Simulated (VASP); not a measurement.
# CsRb (Cmmm) in VASP: a series of runs

Runs on CsRb. Level: LDA. Tasks: single point.

Program: VASP 6.6.1. These are calculated values, not measurements. Logs are shortened: lines on timing, memory, paths and dates and some standing lists are left out, and cuts for length are marked.

## 1. The cell of the first run

Symmetry: Cmmm, No. 65, orthorhombic system. The conventional cell has a = 6.076 Å, b = 8.506 Å, c = 8.138 Å, α = 90.00°, β = 90.00°, γ = 90.00°.

## 2. Single point, LDA (strain +0.000 along x and y, -0.030 along z)

INCAR reads:

```
SYSTEM = CsRb
  PREC = Accurate
  ENCUT = 520
  EDIFF = 1E-6
  ISMEAR = 0
  SIGMA = 0.15
  LREAL = .False.
  LASPH = .True.
  NELM = 80
  ALGO = Fast
  ISIF = 2
  LWAVE = .False.
  LCHARG = .True.
  GGA = CA
  LELF = .True.
  LVHAR = .True.
  NBANDS = 16
```

KPOINTS reads:

```
regular mesh
0
Gamma
  10 10 6
  0 0 0
```

POSCAR reads:

```
CsRb
1.0
    3.0378637800     -4.2531526300      0.0000000000
    3.0378637800      4.2531526300      0.0000000000
    0.0000000000      0.0000000000      8.1382418194
Cs Rb
1 1
Direct
    0.0000000000      0.0000000000      0.0000000000
    0.5000000000      0.5000000000      0.5000000000
```

Potentials or basis: VASP PAW LDA potentials, release 64 (Cs_sv, Rb_sv).

The run is started by

```console
$ cat potpaw_LDA.64/Cs_sv/POTCAR potpaw_LDA.64/Rb_sv/POTCAR > POTCAR
$ mpirun -np 1 vasp_std > vasp.out
```

OUTCAR:

```text
SYSTEM = CsRb
   PREC = Accurate
   ENCUT = 520
   EDIFF = 1E-6
   ISMEAR = 0
   LREAL = .False.
   LASPH = .True.
   NELM = 80
   ISIF = 2
   GGA = CA

 ion  position               nearest neighbor table
   1  0.000  0.000  0.000-
   2  0.500  0.500  0.500-

  LATTYP: Found a base centered orthorhombic cell.
 ALAT       =     6.0757275600
 B/A-ratio  =     1.4000471838
 C/A-ratio  =     1.3394678644

  Lattice vectors:

 A1 = (   3.0378637800,  -4.2531526300,   0.0000000000)
 A2 = (   3.0378637800,   4.2531526300,   0.0000000000)
 A3 = (   0.0000000000,   0.0000000000,   8.1382418194)

Analysis of symmetry for initial positions (statically):
=====================================================================
 Subroutine PRICEL returns:
 Original cell was already a primitive cell.

 Routine SETGRP: Setting up the symmetry group for a
 base centered orthorhombic supercell.

 Subroutine GETGRP returns: Found  8 space group operations
 (whereof  8 operations were pure point group operations)
 out of a pool of  8 trial point group operations.

The static configuration has the point symmetry D_2h.

Analysis of symmetry for dynamics (positions and initial velocities):
=====================================================================
 Subroutine PRICEL returns:
 Original cell was already a primitive cell.

 Routine SETGRP: Setting up the symmetry group for a
 base centered orthorhombic supercell.

 Subroutine GETGRP returns: Found  8 space group operations
 (whereof  8 operations were pure point group operations)
 out of a pool of  8 trial point group operations.

The dynamic configuration has the point symmetry D_2h.

 Subroutine INISYM returns: Found  8 space group operations
 (whereof  8 operations are pure point group operations),
 and found     1 'primitive' translations

----------------------------------------------------------------------------------------

                                     Primitive cell

  volume of cell :     210.3003

  direct lattice vectors                    reciprocal lattice vectors
     3.037863780 -4.253152630  0.000000000     0.164589342 -0.117559853  0.000000000
     3.037863780  4.253152630  0.000000000     0.164589342  0.117559853  0.000000000
     0.000000000  0.000000000  8.138241819     0.000000000  0.000000000  0.122876663

  length of vectors
     5.226655110  5.226655110  8.138241819     0.202262133  0.202262133  0.122876663
[... 80 lines left out ...]
   NELM   =     80;   NELMIN=  2; NELMDL= -5     # of ELM steps
   EDIFF  = 0.1E-05   stopping-criterion for ELM
   LREAL  =      F    real-space projection
   EDIFFG = 0.1E-04   stopping-criterion for IOM
   NSW    =      0    number of steps for IOM
   IBRION =     -1    ionic relax: 0-MD 1-quasi-New 2-CG
   NFREE  =      0    steps in history (QN), initial steepest desc. (CG)
   ISIF   =      2    stress and relaxation
   ISYM   =      2    0-nonsym 1-usesym 2-fastsym
   POTIM  = 0.5000    time-step for ionic-motion
   TEBEG  =    0.0;   TEEND  =   0.0 temperature during run
   PSTRESS=    0.0 pullay stress
   NELECT =      18.0000    total number of electrons
   NUPDOWN=      -1.0000    fix difference up-down
   EMIN   =  10.00;   EMAX   =-10.00  energy-range for DOS
   EFERMI =   0.00;   METHOD = LEGACY
   ISMEAR =     0;   SIGMA  =   0.15  broadening in eV -4-tet -1-fermi 0-gaus
   EFERMI_NEDOS =   21; number of points for ismear=-14 and -15
   IALGO  =     68    algorithm
   IMIX   =      4    mixing-type and parameters
     AMIX     =   0.40;   BMIX     =  1.00
     AMIX_MAG =   1.60;   BMIX_MAG =  1.00
  volume/ion in A,a.u.               =     105.15       709.59
  Fermi-wavevector in a.u.,A,eV,Ry     =   0.721471  1.363383  7.082116  0.520521
  Thomas-Fermi vector in A             =   1.811188
   LORBIT       =      0    0 simple, 1 ext, 2 COOP (PROOUT), +10 PAW based schemes
   GGA     = CA    functional components
   LHFCALC =     F    Hartree Fock is set to
   AEXX    =    0.0000 exact exchange contribution
   IVDW    =     0    specifies the selected vdW correction
   LEPSILON=     F    determine dielectric tensor
   LRPA    =     F    only Hartree local field effects (RPA)
 non-spin polarized calculation
 RMM-DIIS sequential band-by-band and
 Gauss-broadening in eV      SIGMA  =   0.15
  energy-cutoff  :      520.00
  volume of cell :      210.30
 maximum number of plane-waves:      5718
   NGX = 19   NGY = 19   NGZ = 31

 number of electron      17.9999999 magnetization

 Free energy of the ion-electron system (eV)
  ---------------------------------------------------
  ext. energy  EPLUGINS =         0.00000000
  ---------------------------------------------------
  free energy    TOTEN  =        -2.00329510 eV

  energy without entropy =       -1.97588352  energy(sigma->0) =       -1.98958931

 E-fermi :   0.0082     XC(G=0):  -5.5511

 val. band max:        0.0045482178   @ k =   0.5000   0.0000   0.1667
 cond. band min:       0.0107046388   @ k =   0.5000   0.0000   0.0000
 fundamental gap:      0.0061564209
 Fermi energy:         0.0082473388

 k-point     1 :       0.0000    0.0000    0.0000
  band No.  band energies     occupation
      1     -28.8135      2.00000
      2     -23.8047      2.00000
      3     -12.9681      2.00000
      4     -12.9423      2.00000
      5     -12.9243      2.00000
      6     -10.6081      2.00000
[... 433 lines left out ...]
      3     -12.9647      2.00000
      4     -12.9616      2.00000
      5     -12.9551      2.00000
      6     -10.6554      2.00000
[... 8 lines left out ...]
     15       2.8437      0.00000
     16       2.9596      0.00000

 [... further k-points ...]

------------------------ aborting loop because EDIFF is reached ----------------------------------------

  FORCE on cell =-STRESS in cart. coord.  units (eV):
  Direction    XX          YY          ZZ          XY          YZ          ZX
  --------------------------------------------------------------------------------------
  -------------------------------------------------------------------------------------
  Total       -0.5211345     -0.5918841     -0.5146756      0.0000000      0.0000000      0.0000000
  in kB       -3.9702745     -4.5092819     -3.9210677      0.0000000      0.0000000      0.0000000
  external PRESSURE =      -4.1335414 kB  Pullay stress =       0.0000000 kB

 VOLUME and BASIS-vectors are now :
 -----------------------------------------------------------------------------
  energy-cutoff  :      520.00
  volume of cell :      210.30
      direct lattice vectors                 reciprocal lattice vectors
     3.037863780 -4.253152630  0.000000000     0.164589342 -0.117559853  0.000000000
     3.037863780  4.253152630  0.000000000     0.164589342  0.117559853  0.000000000
     0.000000000  0.000000000  8.138241819     0.000000000  0.000000000  0.122876663

 POSITION                                       TOTAL-FORCE (eV/Angst)
 -----------------------------------------------------------------------------------
      0.00000      0.00000      0.00000        -0.000000      0.000000      0.000000
      3.03786      0.00000      4.06912         0.000000      0.000000      0.000000
 -----------------------------------------------------------------------------------
    total drift:                                0.000000      0.000000     -0.000000

  FREE ENERGIE OF THE ION-ELECTRON SYSTEM (eV)
  ---------------------------------------------------
  free  energy   TOTEN  =        -2.0032951031 eV

  energy  without entropy=       -1.9758835188  energy(sigma->0) =       -1.98958931
```

stdout:

```text
POSCAR found type information on POSCAR CsRb
 POSCAR found :  2 types and       2 ions
 scaLAPACK will be used
 LDA part: xc-table for (Slater(with rela. corr.)+CA(PZ))
 , standard interpolation
 POSCAR, INCAR and KPOINTS ok, starting setup
 FFT: planning ... GRIDC
 FFT: planning ... GRID_SOFT
 FFT: planning ... GRID
 WAVECAR not read
 entering main loop
WARNING in EDDRMM: call to ZHEGV failed, returncode =   6  3     16
WARNING in EDDRMM: call to ZHEGV failed, returncode =   6  3     16
```

Wall time 2.5 min (1 thread of Intel Xeon 6975P-C (Granite Rapids), shared host); peak memory 0.54 GiB.

What came out:

| Property | Result |
| --- | --- |
| Free energy | -2.0033 eV |
| Pressure | -0.4 GPa |
| Band gap on the k mesh | zero (bands 9 and 10 overlap by 1.82 eV) |

Caveat: the cell differs from its parent crystal (strain +0.000 along x and y, -0.030 along z); spin-orbit coupling is left out, which moves the levels of the heavy elements.

## 3. Single point, LDA (strain +0.030 along x and y, +0.000 along z)

INCAR reads:

```
SYSTEM = CsRb
PREC = Accurate
ENCUT = 520
EDIFF = 1E-6
ISMEAR = 0
SIGMA = 0.15
LREAL = .False.
LASPH = .True.
NELM = 80
ALGO = Fast
ISIF = 2
LWAVE = .False.
LCHARG = .False.
NBANDS = 16
```

KPOINTS is that of step 2.

POSCAR reads:

```
CsRb
1.0
    3.1289996934     -4.3807472089      0.0000000000
    3.1289996934      4.3807472089      0.0000000000
    0.0000000000      0.0000000000      8.3899400200
Cs Rb
1 1
Direct
    0.0000000000      0.0000000000      0.0000000000
    0.5000000000      0.5000000000      0.5000000000
```

Potentials or basis: VASP PAW LDA potentials, release 64 (Cs_sv, Rb_sv).

The run is started by

```console
$ cat potpaw_LDA.64/Cs_sv/POTCAR potpaw_LDA.64/Rb_sv/POTCAR > POTCAR
$ mpirun -np 1 vasp_std > vasp.out
```

Wall time 2.5 min (1 thread of Intel Xeon 6975P-C (Granite Rapids), shared host); peak memory 0.58 GiB.

The run converged. Its results:

- Free energy: -1.9466 eV
- Pressure: -0.5 GPa
- Band gap on the k mesh: zero (bands 9 and 10 overlap by 1.79 eV)

Levels at points of the mesh, in eV from the Fermi level:
```
           k point  band 7  band 8  band 9  band 10  band 11  band 12
(0.00, 0.00, 0.00)  -10.63  -10.62   -1.68     0.23     0.95     1.78
(0.50, 0.00, 0.00)  -10.66  -10.63   -0.07    -0.02     1.12     1.41
(0.50, 0.50, 0.00)  -10.68  -10.65    0.07     0.77     0.99     1.03
(0.00, 0.00, 0.50)  -10.63  -10.62   -1.02    -1.02     1.86     1.91
(0.50, 0.00, 0.50)  -10.66  -10.63    0.01     0.21     0.76     0.85
(0.50, 0.50, 0.50)  -10.68  -10.65    0.58     0.67     0.90     1.10
```

Caveat: the cell differs from its parent crystal (strain +0.030 along x and y, +0.000 along z); spin-orbit coupling is left out, which moves the levels of the heavy elements.
